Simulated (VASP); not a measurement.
Write the native input for VASP 6.6.1 that does the following.

```
Task                   : single point
Functional             : LDA
Potentials or basis    : VASP PAW LDA potentials, release 64 (Ir_sv_GW)
Cutoff                 : 420 eV
k mesh                 : 15 × 11 × 1
Occupations            : fermi-dirac, width 0.1 eV
Spin                   : no spin polarisation
Dipole correction      : yes
Further INCAR settings : ALGO = Normal; EDIFF = 1e-06; NBANDS = 50; NELMDL = -8
```

The structure of Ir lies in POSCAR:

```
Ir
1.0
    2.6956178604      0.0000000000      0.0000000000
    0.0000000000      3.8121793371      0.0000000000
    0.0000000000      0.0000000000     18.1238000000
Ir
5
Direct
    0.0000000000      0.0000000000      0.3586453453
    0.5000000000      0.5000000000      0.4217949187
    0.0000000000      0.0000000000      0.4999999996
    0.5000000000      0.5000000000      0.5782050836
    0.0000000000      0.0000000000      0.6413546547
```

These files were run (other wordings do the same):

INCAR

```
SYSTEM = Ir
PREC = Accurate
ENCUT = 420
EDIFF = 1E-6
ISMEAR = -1
SIGMA = 0.1
LREAL = .FALSE.
LASPH = .TRUE.
NELM = 120
ALGO = Normal
ISIF = 2
LWAVE = .FALSE.
LCHARG = .FALSE.
LDIPOL = .TRUE.
IDIPOL = 3
DIPOL = 0.5 0.5 0.500
NBANDS = 50
GGA_COMPAT = .FALSE.
NELMDL = -8
```

KPOINTS

```
Automatic mesh
0
G
  15 11 1
  0 0 0
```

Potentials or basis: VASP PAW LDA potentials, release 64 (Ir_sv_GW).

Command:

```sh
$ cat potpaw_LDA.64/Ir_sv_GW/POTCAR > POTCAR
$ mpirun -np 1 vasp_std > vasp.out
```

Results of the run:

* Largest force: 0.119 eV/Å
* Band gap on the k mesh: zero (an odd number of electrons rules out a gap without spin polarisation)

Caveat: spin-orbit coupling is left out, which moves the levels of the heavy elements.

Wall time 9.1 min on 1 thread of Intel(R) Xeon(R) Platinum 8488C (Sapphire Rapids), on a shared host, peak memory 0.36 GiB.
